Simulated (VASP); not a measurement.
# Tl (P6_3/mmc) in VASP: a series of runs

Tl is run at these levels: LDA; tasks: electric field gradients.

All numbers are computed with VASP 6.6.1; they aren't measurements. Logs are shortened: lines on timing, memory, paths and dates and some standing lists are left out, and cuts for length are marked.

### Step 1. The cell of the first run

It takes space group P6_3/mmc (No. 194, hexagonal). The conventional cell has a = 3.491 Å, b = 3.491 Å, c = 5.525 Å, α = 90.00°, β = 90.00°, γ = 120.00°. Tl (site symmetry -6m2) has 12 Tl at 3.42 to 3.49 Å within 4.5 Å.

### Step 2. Electric field gradients, LDA (equal xx and yy strain of +1 %)

INCAR

```
PREC = Accurate
ENCUT = 400
EDIFF = 1E-8
ISMEAR = -1
SIGMA = 0.05
LREAL = False
LASPH = True
NELM = 120
ALGO = Normal
ISIF = 2
LWAVE = False
LCHARG = False
GGA = CA
LEFG = True
NBANDS = 20
GGA_COMPAT = False
```

KPOINTS

```
regular mesh
0
Gamma
  11 11 6
```

POSCAR

```
Tl
1.0
    3.4905583401      0.0000000000      0.0000000000
   -1.7452791701      3.0229121959      0.0000000000
    0.0000000000      0.0000000000      5.5250000000
Tl
2
Direct
    0.3333333333      0.6666666667      0.2500000000
    0.6666666667      0.3333333333      0.7500000000
```

Potentials or basis: VASP PAW LDA potentials, release 64 (Tl_d).

Command:

```bash
cat potpaw_LDA.64/Tl_d/POTCAR > POTCAR
mpirun -np 1 vasp_std > vasp.out
```

OUTCAR:

```text
PREC = Accurate
   ENCUT = 400
   EDIFF = 1E-8
   ISMEAR = -1
   LREAL = False
   LASPH = True
   NELM = 120
   ISIF = 2
   GGA = CA

 ion  position               nearest neighbor table
   1  0.333  0.667  0.250-   2 3.42   2 3.42   2 3.42   2 3.42   2 3.42   2 3.42
   2  0.667  0.333  0.750-   1 3.42   1 3.42   1 3.42   1 3.42   1 3.42   1 3.42

  LATTYP: Found a hexagonal cell.
 ALAT       =     3.4905583401
 C/A-ratio  =     1.5828413284

  Lattice vectors:

 A1 = (   3.4905583401,   0.0000000000,   0.0000000000)
 A2 = (  -1.7452791701,   3.0229121959,   0.0000000000)
 A3 = (   0.0000000000,   0.0000000000,   5.5250000000)

Analysis of symmetry for initial positions (statically):
=====================================================================
 Subroutine PRICEL returns:
 Original cell was already a primitive cell.

 Routine SETGRP: Setting up the symmetry group for a
 hexagonal supercell.

 Subroutine GETGRP returns: Found 24 space group operations
 (whereof 12 operations were pure point group operations)
 out of a pool of 24 trial point group operations.

The static configuration has the point symmetry D_3d.
 The point group associated with its full space group is D_6h.

Analysis of symmetry for dynamics (positions and initial velocities):
=====================================================================
 Subroutine PRICEL returns:
 Original cell was already a primitive cell.

 Routine SETGRP: Setting up the symmetry group for a
 hexagonal supercell.

 Subroutine GETGRP returns: Found 24 space group operations
 (whereof 12 operations were pure point group operations)
 out of a pool of 24 trial point group operations.

The dynamic configuration has the point symmetry D_3d.
 The point group associated with its full space group is D_6h.

 Subroutine INISYM returns: Found 24 space group operations
 (whereof 12 operations are pure point group operations),
 and found     1 'primitive' translations

----------------------------------------------------------------------------------------

                                     Primitive cell

  volume of cell :      58.2979

  direct lattice vectors                    reciprocal lattice vectors
     3.490558340  0.000000000  0.000000000     0.286487118  0.165403415  0.000000000
    -1.745279170  3.022912196  0.000000000     0.000000000  0.330806830  0.000000000
     0.000000000  0.000000000  5.525000000     0.000000000  0.000000000  0.180995475

  length of vectors
     3.490558340  3.490558340  5.525000000     0.330806830  0.330806830  0.180995475

  position of ions in fractional coordinates (direct lattice)
     0.333333333  0.666666667  0.250000000
     0.666666667  0.333333333  0.750000000

  ion indices of the primitive-cell ions
   primitive index   ion index
                 1           1
                 2           2

----------------------------------------------------------------------------------------

 KPOINTS: regular mesh

Automatic generation of k-mesh.
 Grid dimensions read from file:
 generate k-points for:   11   11    6

 Generating k-lattice:

  Cartesian coordinates                     Fractional coordinates (reciprocal lattice)
     0.026044283  0.015036674  0.000000000     0.090909091  0.000000000  0.000000000
     0.000000000  0.030073348  0.000000000     0.000000000  0.090909091  0.000000000
     0.000000000  0.000000000  0.030165913     0.000000000  0.000000000  0.166666667

  Length of vectors
     0.030073348  0.030073348  0.030165913

  Shift w.r.t. Gamma in fractional coordinates (k-lattice)
     0.000000000  0.000000000  0.000000000

 Subroutine IBZKPT returns following result:
 ===========================================

 Found     64 irreducible k-points:

 Following reciprocal coordinates:
            Coordinates               Weight
  0.000000  0.000000  0.000000      1.000000
  0.090909  0.000000  0.000000      6.000000
  0.181818 -0.000000  0.000000      6.000000
  0.272727 -0.000000  0.000000      6.000000
  0.363636 -0.000000  0.000000      6.000000
  0.454545 -0.000000  0.000000      6.000000
[... 16 lines left out ...]
  0.090909  0.090909  0.166667     12.000000
  0.181818  0.090909  0.166667     24.000000
 [... further k-points ...]
   k-points           NKPTS =     64   k-points in BZ     NKDIM =     64   number of bands    NBANDS=     20
   number of dos      NEDOS =    301   number of ions     NIONS =      2
   total plane-waves  NPLWV =  20736
   dimension x,y,z NGX =    24 NGY =   24 NGZ =   36
   dimension x,y,z NGXF=    48 NGYF=   48 NGZF=   72
   ions per type =               2
   NGX,Y,Z   is equivalent  to a cutoff of  11.43, 11.43, 10.83 a.u.
   NGXF,Y,Z  is equivalent  to a cutoff of  22.86, 22.86, 21.66 a.u.
 SYSTEM =  unknown system
   PREC   = accura    normal or accurate (medium, high low for compatibility)
   ISTART =      0    job   : 0-new  1-cont  2-samecut
   ICHARG =      2    charge: 1-file 2-atom 10-const
   ISPIN  =      1    spin polarized calculation?
   LNONCOLLINEAR =      F non collinear calculations
   LSORBIT =      F    spin-orbit coupling
   LASPH  =      T    aspherical Exc in radial PAW
   ENCUT  =  400.0 eV  29.40 Ry    5.42 a.u.   5.69  5.69  9.01*2*pi/ulx,y,z
   NELM   =    120;   NELMIN=  2; NELMDL= -5     # of ELM steps
   EDIFF  = 0.1E-07   stopping-criterion for ELM
   LREAL  =      F    real-space projection
   EDIFFG = 0.1E-06   stopping-criterion for IOM
   NSW    =      0    number of steps for IOM
   IBRION =     -1    ionic relax: 0-MD 1-quasi-New 2-CG
   NFREE  =      0    steps in history (QN), initial steepest desc. (CG)
   ISIF   =      2    stress and relaxation
   ISYM   =      2    0-nonsym 1-usesym 2-fastsym
   POTIM  = 0.5000    time-step for ionic-motion
   TEBEG  =    0.0;   TEEND  =   0.0 temperature during run
   PSTRESS=    0.0 pullay stress
   NELECT =      26.0000    total number of electrons
   NUPDOWN=      -1.0000    fix difference up-down
   EMIN   =  10.00;   EMAX   =-10.00  energy-range for DOS
   EFERMI =   0.00;   METHOD = LEGACY
   ISMEAR =    -1;   SIGMA  =   0.05  broadening in eV -4-tet -1-fermi 0-gaus
   EFERMI_NEDOS =   21; number of points for ismear=-14 and -15
   IALGO  =     38    algorithm
   IMIX   =      4    mixing-type and parameters
     AMIX     =   0.40;   BMIX     =  1.00
     AMIX_MAG =   1.60;   BMIX_MAG =  1.00
  volume/ion in A,a.u.               =      29.15       196.71
  Fermi-wavevector in a.u.,A,eV,Ry     =   1.250782  2.363636 21.285719  1.564456
  Thomas-Fermi vector in A             =   2.384760
   LORBIT       =      0    0 simple, 1 ext, 2 COOP (PROOUT), +10 PAW based schemes
   GGA     = CA    functional components
   LHFCALC =     F    Hartree Fock is set to
   AEXX    =    0.0000 exact exchange contribution
   IVDW    =     0    specifies the selected vdW correction
   LEPSILON=     F    determine dielectric tensor
   LRPA    =     F    only Hartree local field effects (RPA)
 non-spin polarized calculation
  energy-cutoff  :      400.00
  volume of cell :       58.30
 maximum number of plane-waves:      1087
 NGX is ok and might be reduce to    24

 number of electron      26.0000006 magnetization

 Free energy of the ion-electron system (eV)
  ---------------------------------------------------
  ext. energy  EPLUGINS =         0.00000000
  ---------------------------------------------------
  free energy    TOTEN  =        -5.85121391 eV

  energy without entropy =       -5.84124053  energy(sigma->0) =       -5.84622722

 E-fermi :   6.0261     XC(G=0): -10.4095

 val. band max:        6.0039999382   @ k =   0.2727   0.1818   0.5000
 cond. band min:       6.0676181463   @ k =   0.4545   0.0909   0.1667
 fundamental gap:      0.0636182082
 Fermi energy:         6.0261466365

 k-point     1 :       0.0000    0.0000    0.0000
  band No.  band energies     occupation
      1      -5.6291      2.00000
      2      -5.4019      2.00000
      3      -5.3947      2.00000
      4      -5.3947      2.00000
      5      -5.3418      2.00000
      6      -5.3418      2.00000
[... 12 lines left out ...]
     19      16.7459      0.00000
     20      17.0040      0.00000

 k-point     2 :       0.0909    0.0000    0.0000
  band No.  band energies     occupation
      1      -5.6045      2.00000
      2      -5.4414      2.00000
      3      -5.3614      2.00000
      4      -5.3508      2.00000
      5      -5.3398      2.00000
      6      -5.3117      2.00000
[... 12 lines left out ...]
     19      16.8163      0.00000
     20      17.4915      0.00000

 k-point     3 :       0.1818   -0.0000    0.0000
  band No.  band energies     occupation
      1      -5.5911      2.00000
      2      -5.4483      2.00000
      3      -5.3682      2.00000
      4      -5.3559      2.00000
      5      -5.3470      2.00000
      6      -5.2713      2.00000
[... 12 lines left out ...]
     19      16.0399      0.00000
     20      17.7117      0.00000

 k-point     4 :       0.2727   -0.0000    0.0000
  band No.  band energies     occupation
      1      -5.6456      2.00000
      2      -5.4540      2.00000
      3      -5.4512      2.00000
      4      -5.3929      2.00000
      5      -5.3169      2.00000
      6      -5.1654      2.00000
[... 12 lines left out ...]
     19      15.2840      0.00000
     20      16.7970      0.00000

 k-point     5 :       0.3636   -0.0000    0.0000
  band No.  band energies     occupation
      1      -5.7062      2.00000
      2      -5.5410      2.00000
      3      -5.4896      2.00000
      4      -5.4319      2.00000
      5      -5.2538      2.00000
      6      -5.1903      2.00000
[... 12 lines left out ...]
     19      14.5682      0.00000
     20      16.1701      0.00000
[... 353 lines left out ...]
      6      -5.2042      2.00000
[... 12 lines left out ...]
     19      14.4898      0.00000
     20      15.7198      0.00000

 k-point    22 :       0.4545   -0.0000    0.1667
  band No.  band energies     occupation
      1      -5.7215      2.00000
      2      -5.6450      2.00000
      3      -5.4870      2.00000
      4      -5.4210      2.00000
      5      -5.3196      2.00000
      6      -5.1706      2.00000
[... 12 lines left out ...]
     19      14.2702      0.00000
     20      15.4539      0.00000

 k-point    23 :       0.0909    0.0909    0.1667
  band No.  band energies     occupation
      1      -5.5593      2.00000
      2      -5.4664      2.00000
      3      -5.4013      2.00000
      4      -5.3627      2.00000
      5      -5.3507      2.00000
      6      -5.2911      2.00000
[... 12 lines left out ...]
     19      16.3191      0.00000
     20      17.0175      0.00000

 k-point    24 :       0.1818    0.0909    0.1667
  band No.  band energies     occupation
      1      -5.5739      2.00000
      2      -5.4766      2.00000
      3      -5.4320      2.00000
      4      -5.3745      2.00000
      5      -5.3392      2.00000
      6      -5.2202      2.00000
[... 12 lines left out ...]
     19      16.0913      0.00000
     20      16.9700      0.00000

 [... further k-points ...]

------------------------ aborting loop because EDIFF is reached ----------------------------------------

  FORCE on cell =-STRESS in cart. coord.  units (eV):
  Direction    XX          YY          ZZ          XY          YZ          ZX
  --------------------------------------------------------------------------------------
  -------------------------------------------------------------------------------------
  Total       -0.8529334     -0.8529334     -0.8451692      0.0000000      0.0000000     -0.0000000
  in kB      -23.4408310    -23.4408310    -23.2274510      0.0000000      0.0000000     -0.0000000
  external PRESSURE =     -23.3697043 kB  Pullay stress =       0.0000000 kB

 VOLUME and BASIS-vectors are now :
 -----------------------------------------------------------------------------
  energy-cutoff  :      400.00
  volume of cell :       58.30
      direct lattice vectors                 reciprocal lattice vectors
     3.490558340  0.000000000  0.000000000     0.286487118  0.165403415  0.000000000
    -1.745279170  3.022912196  0.000000000     0.000000000  0.330806830  0.000000000
     0.000000000  0.000000000  5.525000000     0.000000000  0.000000000  0.180995475

 POSITION                                       TOTAL-FORCE (eV/Angst)
 -----------------------------------------------------------------------------------
     -0.00000      2.01527      1.38125        -0.000000      0.000000      0.000000
      1.74528      1.00764      4.14375         0.000000     -0.000000      0.000000
 -----------------------------------------------------------------------------------
    total drift:                               -0.000000      0.000000      0.000000

  FREE ENERGIE OF THE ION-ELECTRON SYSTEM (eV)
  ---------------------------------------------------
  free  energy   TOTEN  =        -5.8512139088 eV

  energy  without entropy=       -5.8412405279  energy(sigma->0) =       -5.84622722

 Electric field gradients (V/A^2)
---------------------------------------------------------------------
 ion       V_xx      V_yy      V_zz      V_xy      V_xz      V_yz
---------------------------------------------------------------------
   1      16.340    16.341   -32.680     0.001     0.000    -0.000
   2      16.340    16.341   -32.680     0.001    -0.000     0.000
---------------------------------------------------------------------

 Electric field gradients after diagonalization (V/A^2)
 (convention: |V_zz| > |V_xx| > |V_yy|)
----------------------------------------------------------------------
 ion       V_xx      V_yy      V_zz     asymmetry (V_yy - V_xx)/ V_zz
----------------------------------------------------------------------
   1      16.341    16.339   -32.680       0.000
   2      16.341    16.339   -32.680       0.000
----------------------------------------------------------------------

           NMR quadrupolar parameters

 Cq : quadrupolar parameter    Cq=e*Q*V_zz/h
 eta: asymmetry parameters     (V_yy - V_xx)/ V_zz
 Q  : nuclear electric quadrupole moment in mb (millibarn)
----------------------------------------------------------------------
 ion       Cq(MHz)       eta       Q (mb)
----------------------------------------------------------------------
   1      -0.079       0.000       1.000
   2      -0.079       0.000       1.000
----------------------------------------------------------------------
```

Run time: 28 s. Hardware: 1 thread of Intel Xeon (Emerald Rapids), shared host; peak memory 0.16 GiB.

What came out:

* Free energy: -5.8512 eV
* Pressure: -2.3 GPa
* Band gap on the k mesh: zero (bands 13 and 14 overlap by 5.60 eV)
* Largest electric field gradient by atom: Tl -32.7 V/Å²

Electric field gradients, principal values (V/Å²):
| atom | least | middle | greatest (by size) |
| --- | --- | --- | --- |
| 1 Tl | 16.339 | 16.341 | -32.680 |
| 2 Tl | 16.339 | 16.341 | -32.680 |

Caveat: the cell differs from its parent crystal (equal xx and yy strain of +1 %); without QUAD_EFG the Cq values of the log hold for a quadrupole moment of 1 mb, not for the nuclei; spin-orbit coupling is left out, which moves the levels of the heavy elements.

[end of part 1 of 3]

The gap in the log of VASP goes by the Fermi energy; the results here count the filled bands.